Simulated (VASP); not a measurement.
# Ti3H in VASP: a series of runs

The runs below take Ti3H through single point, with PBE.

Everything below comes from runs of VASP 6.6.1. Logs are shortened: lines on timing, memory, paths and dates and some standing lists are left out, and cuts for length are marked.

### 1 The cell of the first run

The cell holds a slab with vacuum, 8 atoms: a = 4.604 Å, b = 4.604 Å, c = 22.497 Å, α = 90.00°, β = 90.00°, γ = 120.00°.

### 2 Single point, PBE

Contents of INCAR:

```
PREC = Accurate
ENCUT = 520
EDIFF = 1E-6
ISMEAR = 0
SIGMA = 0.1
LREAL = F
LASPH = T
NELM = 60
ALGO = Normal
ISIF = 2
LWAVE = F
LCHARG = F
LDIPOL = T
IDIPOL = 3
DIPOL = 0.5 0.5 0.318
GGA = PE
NBANDS = 47
```

Contents of KPOINTS:

```
Automatic mesh
0
Gamma
  6 6 1
```

Contents of POSCAR:

```
Ti3H
1.0
    4.6039800811      0.0000000000      0.0000000000
   -2.3019900405      3.9871637087      0.0000000000
    0.0000000000      0.0000000000     22.4969948581
Ti H
6 2
Direct
    0.6666666667      0.3333333333      0.1778015253
    0.3333333333      0.6666666667      0.2195752601
    0.0000000000      0.0000000000      0.2613489950
    0.6666666667      0.3333333333      0.2980583739
    0.3333333333      0.6666666667      0.3304600279
    0.0000000000      0.0000000000      0.3776946615
    0.2863074238      0.7136925762      0.4403696992
    0.3803592429      0.6196407571      0.4403696992
```

Potentials or basis: VASP PAW PBE potentials, release 64 (Ti_sv, H).

On the command line:

```sh
> cat potpaw_PBE.64/Ti_sv/POTCAR potpaw_PBE.64/H/POTCAR > POTCAR
> mpirun -np 1 vasp_std > vasp.out
```

OUTCAR:

```text
PREC = Accurate
   ENCUT = 520
   EDIFF = 1E-6
   ISMEAR = 0
   LREAL = F
   LASPH = T
   NELM = 60
   ISIF = 2
   GGA = PE

 ion  position               nearest neighbor table
   1  0.667  0.333  0.178-   4 2.71   2 2.82   2 2.82   2 2.82
   2  0.333  0.667  0.220-   5 2.49   1 2.82   1 2.82   3 2.82   1 2.82   3 2.82   3 2.82
   3  0.000  0.000  0.261-   6 2.62   4 2.78   4 2.78   4 2.78   2 2.82   2 2.82   2 2.82
   4  0.667  0.333  0.298-   1 2.71   5 2.76   5 2.76   5 2.76   3 2.78   3 2.78   3 2.78
   5  0.333  0.667  0.330-   2 2.49   4 2.76   4 2.76   4 2.76   6 2.86   6 2.86   6 2.86
   6  0.000  0.000  0.378-   3 2.62   5 2.86   5 2.86   5 2.86
   7  0.286  0.714  0.440-   8 0.75
   8  0.380  0.620  0.440-   7 0.75

  LATTYP: Found a hexagonal cell.
 ALAT       =     4.6039800811
 C/A-ratio  =     4.8864231517

  Lattice vectors:

 A1 = (   4.6039800811,   0.0000000000,   0.0000000000)
 A2 = (  -2.3019900405,   3.9871637087,   0.0000000000)
 A3 = (   0.0000000000,   0.0000000000,  22.4969948581)

Analysis of symmetry for initial positions (statically):
=====================================================================
 Subroutine PRICEL returns:
 Original cell was already a primitive cell.

 Routine SETGRP: Setting up the symmetry group for a
 hexagonal supercell.

 Subroutine GETGRP returns: Found  2 space group operations
 (whereof  2 operations were pure point group operations)
 out of a pool of 24 trial point group operations.

The static configuration has the point symmetry C_1h.

Analysis of symmetry for dynamics (positions and initial velocities):
=====================================================================
 Subroutine PRICEL returns:
 Original cell was already a primitive cell.

 Routine SETGRP: Setting up the symmetry group for a
 hexagonal supercell.

 Subroutine GETGRP returns: Found  2 space group operations
 (whereof  2 operations were pure point group operations)
 out of a pool of 24 trial point group operations.

The dynamic configuration has the point symmetry C_1h.

 Subroutine INISYM returns: Found  2 space group operations
 (whereof  2 operations are pure point group operations),
 and found     1 'primitive' translations

----------------------------------------------------------------------------------------

                                     Primitive cell

  volume of cell :     412.9733

  direct lattice vectors                    reciprocal lattice vectors
     4.603980081  0.000000000  0.000000000     0.217203372  0.125402426  0.000000000
    -2.301990040  3.987163709  0.000000000     0.000000000  0.250804851  0.000000000
     0.000000000  0.000000000 22.496994858     0.000000000  0.000000000  0.044450381

  length of vectors
     4.603980081  4.603980081 22.496994858     0.250804851  0.250804851  0.044450381

  position of ions in fractional coordinates (direct lattice)
     0.666666667  0.333333333  0.177801525
     0.333333333  0.666666667  0.219575260
     0.000000000  0.000000000  0.261348995
     0.666666667  0.333333333  0.298058374
     0.333333333  0.666666667  0.330460028
     0.000000000  0.000000000  0.377694662
     0.286307424  0.713692576  0.440369699
     0.380359243  0.619640757  0.440369699

  ion indices of the primitive-cell ions
   primitive index   ion index
                 1           1
                 2           2
                 3           3
                 4           4
                 5           5
                 6           6
                 7           7
                 8           8

----------------------------------------------------------------------------------------

 KPOINTS: Automatic mesh

Automatic generation of k-mesh.
 Grid dimensions read from file:
 generate k-points for:    6    6    1

 Generating k-lattice:

  Cartesian coordinates                     Fractional coordinates (reciprocal lattice)
     0.036200562  0.020900404  0.000000000     0.166666667  0.000000000  0.000000000
     0.000000000  0.041800809  0.000000000     0.000000000  0.166666667  0.000000000
     0.000000000  0.000000000  0.044450381     0.000000000  0.000000000  1.000000000

  Length of vectors
     0.041800809  0.041800809  0.044450381

  Shift w.r.t. Gamma in fractional coordinates (k-lattice)
     0.000000000  0.000000000  0.000000000

 Subroutine IBZKPT returns following result:
 ===========================================

 Found     13 irreducible k-points:

 Following reciprocal coordinates:
            Coordinates               Weight
  0.000000  0.000000  0.000000      1.000000
  0.166667  0.000000  0.000000      4.000000
 -0.166667  0.166667  0.000000      2.000000
  0.333333  0.000000  0.000000      4.000000
 -0.333333  0.333333  0.000000      2.000000
  0.500000 -0.000000  0.000000      2.000000
  0.500000  0.500000  0.000000      1.000000
  0.166667  0.166667  0.000000      2.000000
 -0.166667  0.333333  0.000000      4.000000
  0.333333  0.166667  0.000000      4.000000
 -0.166667  0.500000  0.000000      4.000000
  0.500000  0.333333  0.000000      4.000000
  0.333333  0.333333  0.000000      2.000000
   k-points           NKPTS =     13   k-points in BZ     NKDIM =     13   number of bands    NBANDS=     47
   number of dos      NEDOS =    301   number of ions     NIONS =      8
   total plane-waves  NPLWV = 217728
   dimension x,y,z NGX =    36 NGY =   36 NGZ =  168
   dimension x,y,z NGXF=    72 NGYF=   72 NGZF=  336
   ions per type =               6   2
   NGX,Y,Z   is equivalent  to a cutoff of  13.00, 13.00, 12.41 a.u.
   NGXF,Y,Z  is equivalent  to a cutoff of  26.00, 26.00, 24.83 a.u.
 SYSTEM =  unknown system
   PREC   = accura    normal or accurate (medium, high low for compatibility)
   ISTART =      0    job   : 0-new  1-cont  2-samecut
   ICHARG =      2    charge: 1-file 2-atom 10-const
   ISPIN  =      1    spin polarized calculation?
   LNONCOLLINEAR =      F non collinear calculations
   LSORBIT =      F    spin-orbit coupling
   LASPH  =      T    aspherical Exc in radial PAW
   ENCUT  =  520.0 eV  38.22 Ry    6.18 a.u.   8.56  8.56 41.83*2*pi/ulx,y,z
   NELM   =     60;   NELMIN=  2; NELMDL= -5     # of ELM steps
   EDIFF  = 0.1E-05   stopping-criterion for ELM
   LREAL  =      F    real-space projection
   EDIFFG = 0.1E-04   stopping-criterion for IOM
   NSW    =      0    number of steps for IOM
   IBRION =     -1    ionic relax: 0-MD 1-quasi-New 2-CG
   NFREE  =      0    steps in history (QN), initial steepest desc. (CG)
   ISIF   =      2    stress and relaxation
   ISYM   =      2    0-nonsym 1-usesym 2-fastsym
   POTIM  = 0.5000    time-step for ionic-motion
   TEBEG  =    0.0;   TEEND  =   0.0 temperature during run
   PSTRESS=    0.0 pullay stress
   NELECT =      74.0000    total number of electrons
   NUPDOWN=      -1.0000    fix difference up-down
   EMIN   =  10.00;   EMAX   =-10.00  energy-range for DOS
   EFERMI =   0.00;   METHOD = LEGACY
   ISMEAR =     0;   SIGMA  =   0.10  broadening in eV -4-tet -1-fermi 0-gaus
   EFERMI_NEDOS =   21; number of points for ismear=-14 and -15
   IALGO  =     38    algorithm
   IMIX   =      4    mixing-type and parameters
     AMIX     =   0.40;   BMIX     =  1.00
     AMIX_MAG =   1.60;   BMIX_MAG =  1.00
  volume/ion in A,a.u.               =      51.62       348.36
  Fermi-wavevector in a.u.,A,eV,Ry     =   0.922950  1.744122 11.589936  0.851836
  Thomas-Fermi vector in A             =   2.048533
   LORBIT       =      0    0 simple, 1 ext, 2 COOP (PROOUT), +10 PAW based schemes
   GGA     = PE    functional components
   LHFCALC =     F    Hartree Fock is set to
   AEXX    =    0.0000 exact exchange contribution
   IVDW    =     0    specifies the selected vdW correction
   LEPSILON=     F    determine dielectric tensor
   LRPA    =     F    only Hartree local field effects (RPA)
 non-spin polarized calculation
 Gauss-broadening in eV      SIGMA  =   0.10
  energy-cutoff  :      520.00
  volume of cell :      412.97
 maximum number of plane-waves:     11163
 NGX is ok and might be reduce to    36

 dipolmoment           0.000000      0.000000      0.122334 electrons x Angstroem

 number of electron      73.9999978 magnetization

 dipolmoment           0.000000      0.000000     -0.068006 electrons x Angstroem

 Free energy of the ion-electron system (eV)
  ---------------------------------------------------
  ext. energy  EPLUGINS =         0.00000000
  ---------------------------------------------------
  free energy    TOTEN  =       -48.34228608 eV

  energy without entropy =      -48.25529352  energy(sigma->0) =      -48.29878980

 E-fermi :  -0.0727     XC(G=0):  -4.0696

 val. band max:       -0.0743112408   @ k =   0.0000   0.0000   0.0000
 cond. band min:      -0.0586761852   @ k =   0.5000  -0.0000   0.0000
 fundamental gap:      0.0156350556
 Fermi energy:        -0.0727122392

 k-point     1 :       0.0000    0.0000    0.0000
  band No.  band energies     occupation
      1     -57.1401      2.00000
      2     -57.0676      2.00000
      3     -56.5724      2.00000
      4     -56.4543      2.00000
      5     -56.4166      2.00000
      6     -56.2980      2.00000
[... 39 lines left out ...]
     46       1.6413      0.00000
     47       1.6986      0.00000

 k-point     2 :       0.1667    0.0000    0.0000
  band No.  band energies     occupation
      1     -57.1396      2.00000
      2     -57.0670      2.00000
      3     -56.5626      2.00000
      4     -56.4572      2.00000
      5     -56.4223      2.00000
      6     -56.3005      2.00000
[... 39 lines left out ...]
     46       1.5337      0.00000
     47       1.7108      0.00000

 k-point     3 :      -0.1667    0.1667    0.0000
  band No.  band energies     occupation
      1     -57.1396      2.00000
      2     -57.0670      2.00000
      3     -56.5626      2.00000
      4     -56.4572      2.00000
      5     -56.4223      2.00000
      6     -56.3005      2.00000
[... 39 lines left out ...]
     46       1.5892      0.00000
     47       1.6975      0.00000

 k-point     4 :       0.3333    0.0000    0.0000
  band No.  band energies     occupation
      1     -57.1385      2.00000
      2     -57.0659      2.00000
      3     -56.5372      2.00000
      4     -56.4679      2.00000
      5     -56.4347      2.00000
      6     -56.3055      2.00000
[... 389 lines left out ...]
     46       1.3094      0.00000
     47       1.6753      0.00000

 k-point    12 :       0.5000    0.3333    0.0000
  band No.  band energies     occupation
      1     -57.1379      2.00000
      2     -57.0653      2.00000
      3     -56.5181      2.00000
      4     -56.4769      2.00000
      5     -56.4439      2.00000
      6     -56.3079      2.00000
[... 39 lines left out ...]
     46       1.3526      0.00000
     47       1.6275      0.00000

 k-point    13 :       0.3333    0.3333    0.0000
  band No.  band energies     occupation
      1     -57.1377      2.00000
      2     -57.0650      2.00000
      3     -56.5038      2.00000
      4     -56.4827      2.00000
      5     -56.4520      2.00000
      6     -56.3090      2.00000
[... 39 lines left out ...]
     46       1.3288      0.00000
     47       1.3897      0.00000

------------------------ aborting loop because EDIFF is reached ----------------------------------------

 vacuum level on the upper side and lower side of the slab       (xc-potential included)        -0.545         0.110

  FORCE on cell =-STRESS in cart. coord.  units (eV):
  Direction    XX          YY          ZZ          XY          YZ          ZX
  --------------------------------------------------------------------------------------
  -------------------------------------------------------------------------------------
  Total       -2.2579385     -2.8937594     -1.7781970     -0.5506370     -0.1028519      0.1781447
  in kB       -8.7599309    -11.2266707     -6.8987187     -2.1362594     -0.3990258      0.6911326
  external PRESSURE =      -8.9617734 kB  Pullay stress =       0.0000000 kB

 VOLUME and BASIS-vectors are now :
 -----------------------------------------------------------------------------
  energy-cutoff  :      520.00
  volume of cell :      412.97
      direct lattice vectors                 reciprocal lattice vectors
     4.603980081  0.000000000  0.000000000     0.217203372  0.125402426  0.000000000
    -2.301990040  3.987163709  0.000000000     0.000000000  0.250804851  0.000000000
     0.000000000  0.000000000 22.496994858     0.000000000  0.000000000  0.044450381

 POSITION                                       TOTAL-FORCE (eV/Angst)
 -----------------------------------------------------------------------------------
      2.30199      1.32905      4.00000         0.007445     -0.004299      0.076242
     -0.00000      2.65811      4.93978        -0.010643      0.006145      0.329506
      0.00000      0.00000      5.87957        -0.012220      0.007055     -0.325934
      2.30199      1.32905      6.70542        -0.001100      0.000635     -0.039890
     -0.00000      2.65811      7.43436        -0.012306      0.007105      0.750648
      0.00000      0.00000      8.49699        -0.060990      0.035212     -0.557728
     -0.32476      2.84561      9.90699        -1.099790      0.634964     -0.102978
      0.32476      2.47061      9.90699         1.189604     -0.686818     -0.129867
 -----------------------------------------------------------------------------------
    total drift:                                0.000003     -0.000002     -0.000038

  FREE ENERGIE OF THE ION-ELECTRON SYSTEM (eV)
  ---------------------------------------------------
  free  energy   TOTEN  =       -48.3422860796 eV

  energy  without entropy=      -48.2552935218  energy(sigma->0) =      -48.29878980

 vacuum level on the upper side and lower side of the slab         2.513         3.207
```

Run time: 6.7 min. Hardware: 1 thread of Intel Xeon 6975P-C (Granite Rapids), shared host; peak memory 0.56 GiB.

What came out:

- Free energy: -48.3423 eV
- Largest force: 1.380 eV/Å
- Band gap on the k mesh: zero (bands 37 and 38 overlap by 0.26 eV)

Forces on the atoms (eV/Å):
```
Ti   0.007 -0.004  0.076
Ti  -0.011  0.006  0.330
Ti  -0.012  0.007 -0.326
Ti  -0.001  0.001 -0.040
Ti  -0.012  0.007  0.751
Ti  -0.061  0.035 -0.558
H   -1.100  0.635 -0.103
H    1.190 -0.687 -0.130
```

(Continued in part 2 of 2.)

The gap in the log of VASP goes by the Fermi energy; the results here count the filled bands.